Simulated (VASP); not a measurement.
# TiTe2 (P-3m1) in VASP: single point with PBEsol

Aim: the single point of TiTe2 with PBEsol.

Program: VASP 6.6.1. These are calculated values, not measurements. Logs are shortened: lines on timing, memory, paths and dates and some standing lists are left out, and cuts for length are marked.

### Step 1. The cell of the first run

It takes space group P-3m1 (No. 164, trigonal). Conventional cell: a = 3.777 Å, b = 3.777 Å, c = 6.498 Å, α = 90.00°, β = 90.00°, γ = 120.00°. Within 3.8 Å of Ti (site symmetry -3m) lie 6 Te at 2.77 Å and 6 Ti at 3.78 Å. Te (site symmetry 3m) has 3 Ti at 2.77 Å and 9 Te at 3.78 Å within 3.8 Å.

### Step 2. Single point, PBEsol

The input, INCAR:

```
SYSTEM = TiTe2
ALGO = Normal ; EDIFF = 1E-6
ENCUT = 500 ; GGA = PS
GGA_COMPAT = .FALSE. ; ISIF = 2
ISMEAR = -1 ; LASPH = .TRUE.
LCHARG = .FALSE. ; LREAL = .FALSE.
LWAVE = .FALSE. ; NBANDS = 19
NELM = 120 ; PREC = Accurate
SIGMA = 0.1
```

The input, KPOINTS:

```
k-points
0
G
  7 7 4
  0 0 0
```

The input, POSCAR:

```
TiTe2
1.0
    3.7770000000      0.0000000000      0.0000000000
   -1.8885000000      3.2709779500      0.0000000000
    0.0000000000      0.0000000000      6.4980000000
Ti Te
1 2
Direct
    0.0000000000      0.0000000000      0.0000000000
    0.6666666700      0.3333333300      0.2628000000
    0.3333333300      0.6666666700      0.7372000000
```

Potentials or basis: VASP PAW PBE potentials, release 64 (Ti_sv, Te).

On the command line:

```bash
$ cat potpaw_PBE.64/Ti_sv/POTCAR potpaw_PBE.64/Te/POTCAR > POTCAR
$ mpirun -np 1 vasp_std > vasp.out
```

OUTCAR:

```text
SYSTEM = TiTe2
   EDIFF = 1E-6
   ENCUT = 500
   GGA = PS
   ISIF = 2
   ISMEAR = -1
   LASPH = .TRUE.
   LREAL = .FALSE.
   NELM = 120
   PREC = Accurate

 ion  position               nearest neighbor table
   1  0.000  0.000  0.000-   2 2.77   3 2.77   3 2.77   2 2.77   2 2.77   3 2.77
   2  0.667  0.333  0.263-   1 2.77   1 2.77   1 2.77
   3  0.333  0.667  0.737-   1 2.77   1 2.77   1 2.77

  LATTYP: Found a hexagonal cell.
 ALAT       =     3.7770000000
 C/A-ratio  =     1.7204130262

  Lattice vectors:

 A1 = (   3.7770000000,   0.0000000000,   0.0000000000)
 A2 = (  -1.8885000000,   3.2709779500,   0.0000000000)
 A3 = (   0.0000000000,   0.0000000000,   6.4980000000)

Analysis of symmetry for initial positions (statically):
=====================================================================
 Subroutine PRICEL returns:
 Original cell was already a primitive cell.

 Routine SETGRP: Setting up the symmetry group for a
 hexagonal supercell.

 Subroutine GETGRP returns: Found 12 space group operations
 (whereof 12 operations were pure point group operations)
 out of a pool of 24 trial point group operations.

The static configuration has the point symmetry D_3d.

Analysis of symmetry for dynamics (positions and initial velocities):
=====================================================================
 Subroutine PRICEL returns:
 Original cell was already a primitive cell.

 Routine SETGRP: Setting up the symmetry group for a
 hexagonal supercell.

 Subroutine GETGRP returns: Found 12 space group operations
 (whereof 12 operations were pure point group operations)
 out of a pool of 24 trial point group operations.

The dynamic configuration has the point symmetry D_3d.

 Subroutine INISYM returns: Found 12 space group operations
 (whereof 12 operations are pure point group operations),
 and found     1 'primitive' translations

----------------------------------------------------------------------------------------

                                     Primitive cell

  volume of cell :      80.2794

  direct lattice vectors                    reciprocal lattice vectors
     3.777000000  0.000000000  0.000000000     0.264760392  0.152859484  0.000000000
    -1.888500000  3.270977950  0.000000000     0.000000000  0.305718967  0.000000000
     0.000000000  0.000000000  6.498000000     0.000000000  0.000000000  0.153893506

  length of vectors
     3.777000000  3.777000000  6.498000000     0.305718967  0.305718967  0.153893506

  position of ions in fractional coordinates (direct lattice)
     0.000000000  0.000000000  0.000000000
     0.666666670  0.333333330  0.262800000
     0.333333330  0.666666670  0.737200000

  ion indices of the primitive-cell ions
   primitive index   ion index
                 1           1
                 2           2
                 3           3

----------------------------------------------------------------------------------------

 KPOINTS: k-points

Automatic generation of k-mesh.
 Grid dimensions read from file:
 generate k-points for:    7    7    4

 Generating k-lattice:

  Cartesian coordinates                     Fractional coordinates (reciprocal lattice)
     0.037822913  0.021837069  0.000000000     0.142857143  0.000000000  0.000000000
     0.000000000  0.043674138  0.000000000     0.000000000  0.142857143  0.000000000
     0.000000000  0.000000000  0.038473376     0.000000000  0.000000000  0.250000000

  Length of vectors
     0.043674138  0.043674138  0.038473376

  Shift w.r.t. Gamma in fractional coordinates (k-lattice)
     0.000000000  0.000000000  0.000000000

 Subroutine IBZKPT returns following result:
 ===========================================

 Found     28 irreducible k-points:

 Following reciprocal coordinates:
            Coordinates               Weight
  0.000000  0.000000  0.000000      1.000000
  0.142857  0.000000  0.000000      6.000000
  0.285714  0.000000  0.000000      6.000000
  0.428571 -0.000000  0.000000      6.000000
  0.142857  0.142857  0.000000      6.000000
  0.285714  0.142857  0.000000     12.000000
[... 16 lines left out ...]
  0.285714  0.000000  0.500000      6.000000
  0.428571 -0.000000  0.500000      6.000000
 [... further k-points ...]
   k-points           NKPTS =     28   k-points in BZ     NKDIM =     28   number of bands    NBANDS=     19
   number of dos      NEDOS =    301   number of ions     NIONS =      3
   total plane-waves  NPLWV =  37632
   dimension x,y,z NGX =    28 NGY =   28 NGZ =   48
   dimension x,y,z NGXF=    56 NGYF=   56 NGZF=   96
   ions per type =               1   2
   NGX,Y,Z   is equivalent  to a cutoff of  12.32, 12.32, 12.28 a.u.
   NGXF,Y,Z  is equivalent  to a cutoff of  24.65, 24.65, 24.56 a.u.
 SYSTEM =  TiTe2
   PREC   = accura    normal or accurate (medium, high low for compatibility)
   ISTART =      0    job   : 0-new  1-cont  2-samecut
   ICHARG =      2    charge: 1-file 2-atom 10-const
   ISPIN  =      1    spin polarized calculation?
   LNONCOLLINEAR =      F non collinear calculations
   LSORBIT =      F    spin-orbit coupling
   LASPH  =      T    aspherical Exc in radial PAW
   ENCUT  =  500.0 eV  36.75 Ry    6.06 a.u.   6.89  6.89 11.85*2*pi/ulx,y,z
   NELM   =    120;   NELMIN=  2; NELMDL= -5     # of ELM steps
   EDIFF  = 0.1E-05   stopping-criterion for ELM
   LREAL  =      F    real-space projection
   EDIFFG = 0.1E-04   stopping-criterion for IOM
   NSW    =      0    number of steps for IOM
   IBRION =     -1    ionic relax: 0-MD 1-quasi-New 2-CG
   NFREE  =      0    steps in history (QN), initial steepest desc. (CG)
   ISIF   =      2    stress and relaxation
   ISYM   =      2    0-nonsym 1-usesym 2-fastsym
   POTIM  = 0.5000    time-step for ionic-motion
   TEBEG  =    0.0;   TEEND  =   0.0 temperature during run
   PSTRESS=    0.0 pullay stress
   NELECT =      24.0000    total number of electrons
   NUPDOWN=      -1.0000    fix difference up-down
   EMIN   =  10.00;   EMAX   =-10.00  energy-range for DOS
   EFERMI =   0.00;   METHOD = LEGACY
   ISMEAR =    -1;   SIGMA  =   0.10  broadening in eV -4-tet -1-fermi 0-gaus
   EFERMI_NEDOS =   21; number of points for ismear=-14 and -15
   IALGO  =     38    algorithm
   IMIX   =      4    mixing-type and parameters
     AMIX     =   0.40;   BMIX     =  1.00
     AMIX_MAG =   1.60;   BMIX_MAG =  1.00
  volume/ion in A,a.u.               =      26.76       180.58
  Fermi-wavevector in a.u.,A,eV,Ry     =   1.094655  2.068597 16.303438  1.198269
  Thomas-Fermi vector in A             =   2.230964
   LORBIT       =      0    0 simple, 1 ext, 2 COOP (PROOUT), +10 PAW based schemes
   GGA     = PS    functional components
   LHFCALC =     F    Hartree Fock is set to
   AEXX    =    0.0000 exact exchange contribution
   IVDW    =     0    specifies the selected vdW correction
   LEPSILON=     F    determine dielectric tensor
   LRPA    =     F    only Hartree local field effects (RPA)
 non-spin polarized calculation
  energy-cutoff  :      500.00
  volume of cell :       80.28
 maximum number of plane-waves:      2054
   NGX = 13   NGY = 13   NGZ = 23

 number of electron      23.9999998 magnetization

 Free energy of the ion-electron system (eV)
  ---------------------------------------------------
  ext. energy  EPLUGINS =         0.00000000
  ---------------------------------------------------
  free energy    TOTEN  =       -17.53919727 eV

  energy without entropy =      -17.49357013  energy(sigma->0) =      -17.51638370

 E-fermi :   6.6522     XC(G=0): -10.0050

 val. band max:        6.5799964775   @ k =   0.1429   0.0000   0.2500
 cond. band min:       6.6613028512   @ k =   0.2857   0.0000   0.2500
 fundamental gap:      0.0813063737
 Fermi energy:         6.6521682389

 k-point     1 :       0.0000    0.0000    0.0000
  band No.  band energies     occupation
      1     -50.5462      2.00000
      2     -26.9032      2.00000
      3     -26.9032      2.00000
      4     -26.8689      2.00000
      5      -5.7368      2.00000
      6      -4.2282      2.00000
[... 11 lines left out ...]
     18      11.7249      0.00000
     19      12.5028      0.00000

 k-point     2 :       0.1429    0.0000    0.0000
  band No.  band energies     occupation
      1     -50.5456      2.00000
      2     -26.9113      2.00000
      3     -26.9050      2.00000
      4     -26.8670      2.00000
      5      -5.5132      2.00000
      6      -4.1152      2.00000
[... 11 lines left out ...]
     18      12.7166      0.00000
     19      13.4140      0.00000

 k-point     3 :       0.2857    0.0000    0.0000
  band No.  band energies     occupation
      1     -50.5443      2.00000
      2     -26.9294      2.00000
      3     -26.9092      2.00000
      4     -26.8628      2.00000
      5      -4.9058      2.00000
      6      -3.8550      2.00000
[... 11 lines left out ...]
     18      12.2453      0.00000
     19      12.8461      0.00000

 k-point     4 :       0.4286   -0.0000    0.0000
  band No.  band energies     occupation
      1     -50.5432      2.00000
      2     -26.9438      2.00000
      3     -26.9125      2.00000
      4     -26.8594      2.00000
      5      -4.1710      2.00000
      6      -3.7254      2.00000
[... 11 lines left out ...]
     18      12.0593      0.00000
     19      12.2550      0.00000

 k-point     5 :       0.1429    0.1429    0.0000
  band No.  band energies     occupation
      1     -50.5447      2.00000
      2     -26.9232      2.00000
      3     -26.9092      2.00000
      4     -26.8639      2.00000
      5      -5.0961      2.00000
      6      -3.9250      2.00000
[... 11 lines left out ...]
     18      13.3487      0.00000
     19      13.7010      0.00000
[... 334 lines left out ...]
      2     -26.9032      2.00000
      3     -26.9032      2.00000
      4     -26.8689      2.00000
      5      -5.2217      2.00000
      6      -4.9980      2.00000
[... 11 lines left out ...]
     18      12.1731      0.00000
     19      13.5235      0.00000

 k-point    22 :       0.1429    0.0000    0.5000
  band No.  band energies     occupation
      1     -50.5456      2.00000
      2     -26.9113      2.00000
      3     -26.9050      2.00000
      4     -26.8670      2.00000
      5      -5.0098      2.00000
      6      -4.8375      2.00000
[... 11 lines left out ...]
     18      12.7991      0.00000
     19      13.5712      0.00000

 k-point    23 :       0.2857    0.0000    0.5000
  band No.  band energies     occupation
      1     -50.5443      2.00000
      2     -26.9294      2.00000
      3     -26.9092      2.00000
      4     -26.8628      2.00000
      5      -4.4802      2.00000
      6      -4.3970      2.00000
[... 11 lines left out ...]
     18      11.8091      0.00000
     19      12.3779      0.00000

 k-point    24 :       0.4286   -0.0000    0.5000
  band No.  band energies     occupation
      1     -50.5432      2.00000
      2     -26.9438      2.00000
      3     -26.9125      2.00000
      4     -26.8594      2.00000
      5      -4.0562      2.00000
      6      -3.8304      2.00000
[... 11 lines left out ...]
     18      11.0826      0.00000
     19      11.2951      0.00000

 [... further k-points ...]

------------------------ aborting loop because EDIFF is reached ----------------------------------------

  FORCE on cell =-STRESS in cart. coord.  units (eV):
  Direction    XX          YY          ZZ          XY          YZ          ZX
  --------------------------------------------------------------------------------------
  -------------------------------------------------------------------------------------
  Total       -1.2139446     -1.2139446     -0.9173535      0.0000000      0.0000000      0.0000000
  in kB      -24.2273073    -24.2273073    -18.3080879      0.0000000      0.0000000      0.0000000
  external PRESSURE =     -22.2542341 kB  Pullay stress =       0.0000000 kB

 VOLUME and BASIS-vectors are now :
 -----------------------------------------------------------------------------
  energy-cutoff  :      500.00
  volume of cell :       80.28
      direct lattice vectors                 reciprocal lattice vectors
     3.777000000  0.000000000  0.000000000     0.264760392  0.152859484  0.000000000
    -1.888500000  3.270977950  0.000000000     0.000000000  0.305718967  0.000000000
     0.000000000  0.000000000  6.498000000     0.000000000  0.000000000  0.153893506

 POSITION                                       TOTAL-FORCE (eV/Angst)
 -----------------------------------------------------------------------------------
      0.00000      0.00000      0.00000        -0.000000      0.000000      0.000000
      1.88850      1.09033      1.70767         0.000000      0.000000     -0.113890
     -0.00000      2.18065      4.79033        -0.000000      0.000000      0.113890
 -----------------------------------------------------------------------------------
    total drift:                                0.000000      0.000000     -0.000000

  FREE ENERGIE OF THE ION-ELECTRON SYSTEM (eV)
  ---------------------------------------------------
  free  energy   TOTEN  =       -17.5391972670 eV

  energy  without entropy=      -17.4935701321  energy(sigma->0) =      -17.51638370
```

Run time: 95 s. Hardware: 1 thread of Intel Xeon (Emerald Rapids), shared host; peak memory 0.2 GiB.

What came out:

```yaml
Free_energy: -17.5392 eV
Pressure: -2.2 GPa
Largest_force: 0.114 eV/Å
Band_gap_on_the_k_mesh: zero (bands 12 and 13 overlap by 0.59 eV)
```

Forces on the atoms (eV/Å):
```
Ti   0.000  0.000  0.000
Te   0.000  0.000 -0.114
Te   0.000  0.000  0.114
```

Levels at points of the mesh, in eV from the Fermi level:
```
           k point  band 10  band 11  band 12  band 13  band 14  band 15
(0.00, 0.00, 0.00)     0.36     0.43     0.43     0.62     1.12     1.12
(0.00, 0.00, 0.50)    -1.56     0.42     0.42     0.80     0.80     1.05
```

Caveat: the PAW data sets were made with another functional, which shifts forces and pressure a little; spin-orbit coupling is left out, which moves the levels of the heavy elements; this functional lacks dispersion, which binds layers or chains, so the pressure and a relaxed spacing across them are unreliable.

The gap in the log of VASP goes by the Fermi energy; the results here count the filled bands.